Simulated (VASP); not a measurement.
Here is a VASP 6.6.1 calculation.

INCAR

```
SYSTEM = Ge
PREC     = Accurate       ! precision mode
ENCUT    = 520            ! plane-wave cutoff, eV
EDIFF    = 1E-6           ! SCF threshold, eV
ISMEAR   = 0              ! smearing method
SIGMA    = 0.1            ! smearing width, eV
LREAL    = Auto         
LASPH    = .TRUE.         ! aspherical terms in the spheres
NELM     = 100            ! most SCF steps
ALGO     = Normal         ! electronic algorithm
ISIF     = 2              ! what is computed and relaxed
LWAVE    = .FALSE.        ! write WAVECAR
LCHARG   = .TRUE.         ! write CHGCAR
LDIPOL   = .TRUE.       
IDIPOL   = 3            
DIPOL    = 0.5 0.5 0.502
GGA      = PE             ! functional
IVDW     = 12             ! dispersion correction
LELF     = .TRUE.         ! ELF
LVHAR    = .TRUE.       
LVACPOTAV= .TRUE.       
NBANDS   = 126            ! bands
```

KPOINTS

```
Automatic mesh
0
G
  3 4 1
  0 0 0
```

File POSCAR:

```
Ge
1.0
    8.0601468051      0.0000000000      0.0000000000
    0.0000000000      5.6993844632      0.0000000000
    0.0000000000      0.0000000000     22.0451101038
Ge
16
Direct
    0.2500000000      0.0000000000      0.3628922678
    0.7500000000      0.0000000000      0.3628922678
    0.5000000000      0.2500000000      0.3628922678
    0.0000000000      0.2500000000      0.3628922678
    0.5000000000      0.5000000000      0.4542974226
    0.0000000000      0.5000000000      0.4542974226
    0.7500000000      0.7500000000      0.4542974226
    0.2500000000      0.7500000000      0.4542974226
    0.7500000000     -0.0021244944      0.5489021221
    0.2500000000     -0.0021244944      0.5489021221
    0.0000000000      0.2521244944      0.5489021221
    0.5000000000      0.2521244944      0.5489021221
    0.0000000000      0.4985261284      0.6409445233
    0.5000000000      0.4985261284      0.6409445233
    0.2500000000      0.7514738716      0.6409445233
    0.7500000000      0.7514738716      0.6409445233
```

Potentials or basis: VASP PAW PBE potentials, release 64 (Ge_d).

Run with:

```sh
$ cat potpaw_PBE.64/Ge_d/POTCAR > POTCAR
$ mpirun -np 1 vasp_std > vasp.out
```

(1) Predict the band gap on the k mesh.

(2) What does it give for the dispersion energy per atom?

(3) Estimate the largest force.

Answers

(1) zero (bands 112 and 113 overlap by 0.34 eV).

(2) -0.226 eV.

(3) 0.117 eV/Å.

Run time: the PBE+D3(BJ) single point behind this (16 atoms in its input) needed 31 min on one MPI rank of Intel Xeon 6975P-C. The host was shared with other jobs.
